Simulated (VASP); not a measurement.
# CdS (F-43m) in VASP: single point with PBE

Aim: the single point of CdS with PBE.

Program: VASP 6.6.1. These are calculated values, not measurements. Logs are shortened: lines on timing, memory, paths and dates and some standing lists are left out, and cuts for length are marked.

### Step 1. The cell of the first run

Symmetry: F-43m, No. 216, cubic system. Conventional cell: a = 5.927 Å, b = 5.927 Å, c = 5.927 Å, α = 90.00°, β = 90.00°, γ = 90.00°. Cd (site symmetry -43m) has 4 S at 2.57 Å within 3.4 Å. S (site symmetry -43m) has 4 Cd at 2.57 Å within 3.4 Å.

### Step 2. Single point, PBE

File INCAR:

```
ALGO     = Normal         # electronic algorithm
EDIFF    = 1E-6           # SCF threshold, eV
ENCUT    = 500            # plane-wave cutoff, eV
GGA      = PE             # functional
GGA_COMPAT= False        
ISIF     = 2              # what is computed and relaxed
ISMEAR   = 0              # smearing method
LASPH    = True           # aspherical terms in the spheres
LCHARG   = False          # write CHGCAR
LREAL    = False          # projectors in reciprocal space
LWAVE    = False          # write WAVECAR
NBANDS   = 26             # bands
NELM     = 120            # most SCF steps
PREC     = Accurate       # precision mode
SIGMA    = 0.02           # smearing width, eV
```

File KPOINTS:

```
k-points
0
Gamma
  6 6 6
```

File POSCAR:

```
CdS
1.0
    4.1909899095      0.0000000000      0.0000000000
    0.0000000000      4.1909899095      0.0000000000
    0.0000000000      0.0000000000      5.9269547729
Cd S
2 2
Direct
    0.0000000000      0.0000000000      0.0000000000
    0.5000000000      0.5000000000      0.5000000000
    0.0000000000      0.5000000000      0.2500000000
    0.5000000000      0.0000000000      0.7500000000
```

Potentials or basis: VASP PAW PBE potentials, release 64 (Cd, S).

Launch:

```
$ cat potpaw_PBE.64/Cd/POTCAR potpaw_PBE.64/S/POTCAR > POTCAR
$ mpirun -np 1 vasp_std > vasp.out
```

OUTCAR:

```text
EDIFF = 1E-6
   ENCUT = 500
   GGA = PE
   ISIF = 2
   ISMEAR = 0
   LASPH = True
   LREAL = False
   NELM = 120
   PREC = Accurate

 ion  position               nearest neighbor table
   1  0.000  0.000  0.000-   3 2.57   4 2.57   3 2.57   4 2.57
   2  0.500  0.500  0.500-   3 2.57   4 2.57   4 2.57   3 2.57
   3  0.000  0.500  0.250-   1 2.57   2 2.57   1 2.57   2 2.57
   4  0.500  0.000  0.750-   1 2.57   2 2.57   2 2.57   1 2.57

  LATTYP: Found a simple tetragonal cell.
 ALAT       =     4.1909899095
 C/A-ratio  =     1.4142135631

  Lattice vectors:

 A1 = (   4.1909899095,   0.0000000000,   0.0000000000)
 A2 = (   0.0000000000,   4.1909899095,   0.0000000000)
 A3 = (   0.0000000000,   0.0000000000,   5.9269547729)

Analysis of symmetry for initial positions (statically):
=====================================================================
 Subroutine PRICEL returns following result:

  LATTYP: Found a face centered cubic cell.
 ALAT       =     5.9269547713

  Lattice vectors:

 A1 = (  -2.0954949547,  -2.0954949547,  -2.9634773864)
 A2 = (   2.0954949548,  -2.0954949548,  -2.9634773864)
 A3 = (   0.0000000000,  -4.1909899095,   0.0000000000)

   2 primitive cells build up your supercell.

 Routine SETGRP: Setting up the symmetry group for a
 simple tetragonal supercell.

 Subroutine GETGRP returns: Found  8 space group operations
 (whereof  8 operations were pure point group operations)
 out of a pool of 16 trial point group operations.

The static configuration has the point symmetry D_2d.

Analysis of symmetry for dynamics (positions and initial velocities):
=====================================================================
 Subroutine PRICEL returns following result:

  LATTYP: Found a face centered cubic cell.
 ALAT       =     5.9269547713

  Lattice vectors:

 A1 = (  -2.0954949547,  -2.0954949547,  -2.9634773864)
 A2 = (   2.0954949548,  -2.0954949548,  -2.9634773864)
 A3 = (   0.0000000000,  -4.1909899095,   0.0000000000)

   2 primitive cells build up your supercell.

 Routine SETGRP: Setting up the symmetry group for a
 simple tetragonal supercell.

 Subroutine GETGRP returns: Found  8 space group operations
 (whereof  8 operations were pure point group operations)
 out of a pool of 16 trial point group operations.

The dynamic configuration has the point symmetry D_2d.

 Subroutine INISYM returns: Found  8 space group operations
 (whereof  8 operations are pure point group operations),
 and found     2 'primitive' translations

----------------------------------------------------------------------------------------

                                     Primitive cell

  volume of cell :      52.0517

  direct lattice vectors                    reciprocal lattice vectors
    -2.095494955 -2.095494955 -2.963477386    -0.238607112 -0.000000000 -0.168720707
     2.095494955 -2.095494955 -2.963477386     0.238607112 -0.000000000 -0.168720707
     0.000000000 -4.190989909  0.000000000    -0.000000000 -0.238607112  0.168720707

  length of vectors
     4.190989911  4.190989911  4.190989909     0.292232837  0.292232837  0.292232837

  position of ions in fractional coordinates (direct lattice)
     0.000000000  0.000000000  0.000000000
     0.750000000  0.750000000  0.750000000

  ion indices of the primitive-cell ions
   primitive index   ion index
                 1           1
                 2           3

----------------------------------------------------------------------------------------

 KPOINTS: k-points

Automatic generation of k-mesh.
 Grid dimensions read from file:
 generate k-points for:    6    6    6

 Generating k-lattice:

  Cartesian coordinates                     Fractional coordinates (reciprocal lattice)
     0.039767852  0.000000000  0.000000000     0.166666667  0.000000000  0.000000000
     0.000000000  0.039767852  0.000000000     0.000000000  0.166666667  0.000000000
     0.000000000  0.000000000  0.028120118     0.000000000  0.000000000  0.166666667

  Length of vectors
     0.039767852  0.039767852  0.028120118

  Shift w.r.t. Gamma in fractional coordinates (k-lattice)
     0.000000000  0.000000000  0.000000000

 Subroutine IBZKPT returns following result:
 ===========================================

 Found     40 irreducible k-points:

 Following reciprocal coordinates:
            Coordinates               Weight
  0.000000  0.000000  0.000000      1.000000
  0.166667  0.000000  0.000000      4.000000
  0.333333  0.000000  0.000000      4.000000
  0.500000  0.000000  0.000000      2.000000
  0.166667  0.166667  0.000000      4.000000
  0.333333  0.166667  0.000000      8.000000
[... 16 lines left out ...]
  0.333333  0.000000  0.333333      8.000000
  0.500000  0.000000  0.333333      4.000000
 [... further k-points ...]
   k-points           NKPTS =     40   k-points in BZ     NKDIM =     40   number of bands    NBANDS=     26
   number of dos      NEDOS =    301   number of ions     NIONS =      4
   total plane-waves  NPLWV =  49152
   dimension x,y,z NGX =    32 NGY =   32 NGZ =   48
   dimension x,y,z NGXF=    64 NGYF=   64 NGZF=   96
   ions per type =               2   2
   NGX,Y,Z   is equivalent  to a cutoff of  12.69, 12.69, 13.46 a.u.
   NGXF,Y,Z  is equivalent  to a cutoff of  25.39, 25.39, 26.93 a.u.
 SYSTEM =  unknown system
   PREC   = accura    normal or accurate (medium, high low for compatibility)
   ISTART =      0    job   : 0-new  1-cont  2-samecut
   ICHARG =      2    charge: 1-file 2-atom 10-const
   ISPIN  =      1    spin polarized calculation?
   LNONCOLLINEAR =      F non collinear calculations
   LSORBIT =      F    spin-orbit coupling
   LASPH  =      T    aspherical Exc in radial PAW
   ENCUT  =  500.0 eV  36.75 Ry    6.06 a.u.   7.64  7.64 10.81*2*pi/ulx,y,z
   NELM   =    120;   NELMIN=  2; NELMDL= -5     # of ELM steps
   EDIFF  = 0.1E-05   stopping-criterion for ELM
   LREAL  =      F    real-space projection
   EDIFFG = 0.1E-04   stopping-criterion for IOM
   NSW    =      0    number of steps for IOM
   IBRION =     -1    ionic relax: 0-MD 1-quasi-New 2-CG
   NFREE  =      0    steps in history (QN), initial steepest desc. (CG)
   ISIF   =      2    stress and relaxation
   ISYM   =      2    0-nonsym 1-usesym 2-fastsym
   POTIM  = 0.5000    time-step for ionic-motion
   TEBEG  =    0.0;   TEEND  =   0.0 temperature during run
   PSTRESS=    0.0 pullay stress
   NELECT =      36.0000    total number of electrons
   NUPDOWN=      -1.0000    fix difference up-down
   EMIN   =  10.00;   EMAX   =-10.00  energy-range for DOS
   EFERMI =   0.00;   METHOD = LEGACY
   ISMEAR =     0;   SIGMA  =   0.02  broadening in eV -4-tet -1-fermi 0-gaus
   EFERMI_NEDOS =   21; number of points for ismear=-14 and -15
   IALGO  =     38    algorithm
   IMIX   =      4    mixing-type and parameters
     AMIX     =   0.40;   BMIX     =  1.00
     AMIX_MAG =   1.60;   BMIX_MAG =  1.00
  volume/ion in A,a.u.               =      26.03       175.63
  Fermi-wavevector in a.u.,A,eV,Ry     =   1.149090  2.171465 17.965240  1.320408
  Thomas-Fermi vector in A             =   2.285762
   LORBIT       =      0    0 simple, 1 ext, 2 COOP (PROOUT), +10 PAW based schemes
   GGA     = PE    functional components
   LHFCALC =     F    Hartree Fock is set to
   AEXX    =    0.0000 exact exchange contribution
   IVDW    =     0    specifies the selected vdW correction
   LEPSILON=     F    determine dielectric tensor
   LRPA    =     F    only Hartree local field effects (RPA)
 non-spin polarized calculation
 Gauss-broadening in eV      SIGMA  =   0.02
  energy-cutoff  :      500.00
  volume of cell :      104.10
 maximum number of plane-waves:      2700
 NGX is ok and might be reduce to    32

 number of electron      36.0000021 magnetization

 Free energy of the ion-electron system (eV)
  ---------------------------------------------------
  ext. energy  EPLUGINS =         0.00000000
  ---------------------------------------------------
  free energy    TOTEN  =       -12.29328962 eV

  energy without entropy =      -12.29328962  energy(sigma->0) =      -12.29328962

 E-fermi :   1.0401     XC(G=0):  -8.9274

 val. band max:        0.9164550173   @ k =   0.0000   0.0000   0.0000
 cond. band min:       1.9587986819   @ k =   0.0000   0.0000   0.0000
 fundamental gap:      1.0423436647
 Fermi energy:         1.0401205217

 k-point     1 :       0.0000    0.0000    0.0000
  band No.  band energies     occupation
      1     -11.1710      2.00000
      2     -10.6713      2.00000
      3      -6.6522      2.00000
      4      -6.6521      2.00000
      5      -6.6521      2.00000
      6      -6.4536      2.00000
[... 18 lines left out ...]
     25       9.9515      0.00000
     26      11.4090      0.00000

 k-point     2 :       0.1667    0.0000    0.0000
  band No.  band energies     occupation
      1     -11.1053      2.00000
      2     -10.6740      2.00000
      3      -6.6326      2.00000
      4      -6.6205      2.00000
      5      -6.5952      2.00000
      6      -6.4584      2.00000
[... 18 lines left out ...]
     25       9.6108      0.00000
     26      10.4788      0.00000

 k-point     3 :       0.3333    0.0000    0.0000
  band No.  band energies     occupation
      1     -10.9488      2.00000
      2     -10.7019      2.00000
      3      -6.5799      2.00000
      4      -6.5595      2.00000
      5      -6.4907      2.00000
      6      -6.4304      2.00000
[... 18 lines left out ...]
     25       8.7552      0.00000
     26       9.3373      0.00000

 k-point     4 :       0.5000    0.0000    0.0000
  band No.  band energies     occupation
      1     -10.7925      2.00000
      2     -10.7925      2.00000
      3      -6.5175      2.00000
      4      -6.5175      2.00000
      5      -6.5073      2.00000
      6      -6.5073      2.00000
[... 18 lines left out ...]
     25       8.5664      0.00000
     26       8.5664      0.00000

 k-point     5 :       0.1667    0.1667    0.0000
  band No.  band energies     occupation
      1     -11.0443      2.00000
      2     -10.6724      2.00000
      3      -6.5848      2.00000
      4      -6.5847      2.00000
      5      -6.5731      2.00000
      6      -6.4454      2.00000
[... 18 lines left out ...]
     25       8.9900      0.00000
     26       9.2638      0.00000

 k-point     6 :       0.3333    0.1667    0.0000
  band No.  band energies     occupation
      1     -10.9009      2.00000
      2     -10.6884      2.00000
      3      -6.5387      2.00000
      4      -6.5168      2.00000
      5      -6.4653      2.00000
      6      -6.4351      2.00000
[... 427 lines left out ...]
 k-point    21 :       0.0000    0.0000    0.3333
  band No.  band energies     occupation
      1     -11.0443      2.00000
      2     -10.7933      2.00000
      3      -6.5847      2.00000
      4      -6.5847      2.00000
      5      -6.5732      2.00000
      6      -6.4405      2.00000
[... 18 lines left out ...]
     25       9.2226      0.00000
     26       9.9110      0.00000

 k-point    22 :       0.1667    0.0000    0.3333
  band No.  band energies     occupation
      1     -10.9951      2.00000
      2     -10.7786      2.00000
      3      -6.5947      2.00000
      4      -6.5797      2.00000
      5      -6.4950      2.00000
      6      -6.4655      2.00000
[... 18 lines left out ...]
     25       8.4022      0.00000
     26       9.3934      0.00000

 k-point    23 :       0.3333    0.0000    0.3333
  band No.  band energies     occupation
      1     -10.8843      2.00000
      2     -10.7607      2.00000
      3      -6.5650      2.00000
      4      -6.5649      2.00000
      5      -6.5255      2.00000
      6      -6.4955      2.00000
[... 18 lines left out ...]
     25       8.3592      0.00000
     26       8.5588      0.00000

 k-point    24 :       0.5000    0.0000    0.3333
  band No.  band energies     occupation
      1     -10.7901      2.00000
      2     -10.7901      2.00000
      3      -6.5404      2.00000
      4      -6.5404      2.00000
      5      -6.5375      2.00000
      6      -6.5375      2.00000
[... 18 lines left out ...]
     25       8.2949      0.00000
     26       8.2949      0.00000

 [... further k-points ...]

------------------------ aborting loop because EDIFF is reached ----------------------------------------

  FORCE on cell =-STRESS in cart. coord.  units (eV):
  Direction    XX          YY          ZZ          XY          YZ          ZX
  --------------------------------------------------------------------------------------
  -------------------------------------------------------------------------------------
  Total        0.1920930      0.1920930      0.1824667      0.0000000      0.0000000      0.0000000
  in kB        2.9563592      2.9563592      2.8082079      0.0000000      0.0000000      0.0000000
  external PRESSURE =       2.9069754 kB  Pullay stress =       0.0000000 kB

 VOLUME and BASIS-vectors are now :
 -----------------------------------------------------------------------------
  energy-cutoff  :      500.00
  volume of cell :      104.10
      direct lattice vectors                 reciprocal lattice vectors
     4.190989909  0.000000000  0.000000000     0.238607112  0.000000000  0.000000000
     0.000000000  4.190989909  0.000000000     0.000000000  0.238607112  0.000000000
     0.000000000  0.000000000  5.926954773     0.000000000  0.000000000  0.168720707

 POSITION                                       TOTAL-FORCE (eV/Angst)
 -----------------------------------------------------------------------------------
      0.00000      0.00000      0.00000         0.000000     -0.000000     -0.000000
      2.09549      2.09549      2.96348        -0.000000      0.000000      0.000000
      0.00000      2.09549      1.48174        -0.000000      0.000000     -0.000000
      2.09549      0.00000      4.44522        -0.000000      0.000000     -0.000000
 -----------------------------------------------------------------------------------
    total drift:                                0.000000      0.000000     -0.000000

  FREE ENERGIE OF THE ION-ELECTRON SYSTEM (eV)
  ---------------------------------------------------
  free  energy   TOTEN  =       -12.2932896220 eV

  energy  without entropy=      -12.2932896220  energy(sigma->0) =      -12.29328962
```

It took 92 s on 1 thread of Intel Xeon 8481C, shared host; peak memory 0.25 GiB.

Results:

- Free energy: -12.2933 eV
- Pressure: 0.3 GPa
- Band gap on the k mesh: 1.04 eV

Levels at points of the mesh, in eV from the valence-band top:
| k point | band 16 | band 17 | band 18 | band 19 | band 20 | band 21 |
| --- | --- | --- | --- | --- | --- | --- |
| (0.00, 0.00, 0.00) | 0.00 | 0.00 | 0.00 | 1.04 | 3.63 | 4.28 |
| (0.50, 0.00, 0.00) | -1.87 | -0.70 | -0.70 | 4.13 | 4.13 | 6.15 |
| (0.50, 0.50, 0.00) | -1.72 | -1.72 | -1.72 | 3.63 | 3.63 | 4.28 |
| (0.00, 0.00, 0.50) | -0.93 | -0.93 | -0.93 | 3.48 | 3.48 | 4.84 |
| (0.50, 0.00, 0.50) | -0.69 | -0.68 | -0.68 | 2.94 | 2.94 | 7.00 |
| (0.50, 0.50, 0.50) | -2.06 | -2.03 | -2.03 | 5.23 | 5.23 | 5.44 |
